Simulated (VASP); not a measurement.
## Ag: single point with PBE

The system is Ag, a slab with vacuum.

```
Ag
1.0
     2.93228    0.00000    0.00000
    -1.46614    2.53943    0.00000
     0.00000    0.00000   25.57680
Ag
5
Direct
  0.83333 0.16667 0.31423
  0.16667 0.83333 0.40734
  0.50000 0.50000 0.50000
  0.83333 0.16667 0.59266
  0.16667 0.83333 0.68577
```

```json
{
  "Program": "VASP 6.6.1",
  "Task": "single point",
  "Functional": "PBE",
  "Potentials or basis": "VASP PAW PBE potentials, release 64 (Ag)",
  "Cutoff": "400 eV",
  "k mesh": "14 × 14 × 1",
  "Occupations": "fermi-dirac, width 0.05 eV",
  "Spin": "no spin polarisation",
  "Dipole correction": "no",
  "Further INCAR settings": "ALGO = Normal; EDIFF = 1e-06; NBANDS = 36; NELMDL = -8"
}
```

| Quantity | Value |
| --- | --- |
| Largest force | 0.005 eV/Å |
| Band gap on the k mesh | zero (an odd number of electrons rules out a gap without spin polarisation) |

Forces on the atoms (eV/Å):
```
Ag   0.000  0.000  0.005
Ag   0.000  0.000 -0.005
Ag   0.000  0.000  0.000
Ag   0.000  0.000  0.005
Ag   0.000  0.000 -0.005
```

Levels at points of the mesh, in eV from the Fermi level:
```csv
k point,band 25,band 26,band 27,band 28,band 29,band 30,band 31,band 32
"(0.00, 0.00, 0.00)",-3.20,-3.20,-3.01,-3.01,-2.67,-0.65,0.27,3.91
"(0.50, 0.00, 0.00)",-2.74,0.02,0.63,1.10,1.44,1.62,3.68,4.25
```

Run time: 3 min on 1 thread of Intel Xeon 8481C (shared host), peak memory 0.27 GiB.

Caveat: there is no dipole correction, which matters where the two faces differ.
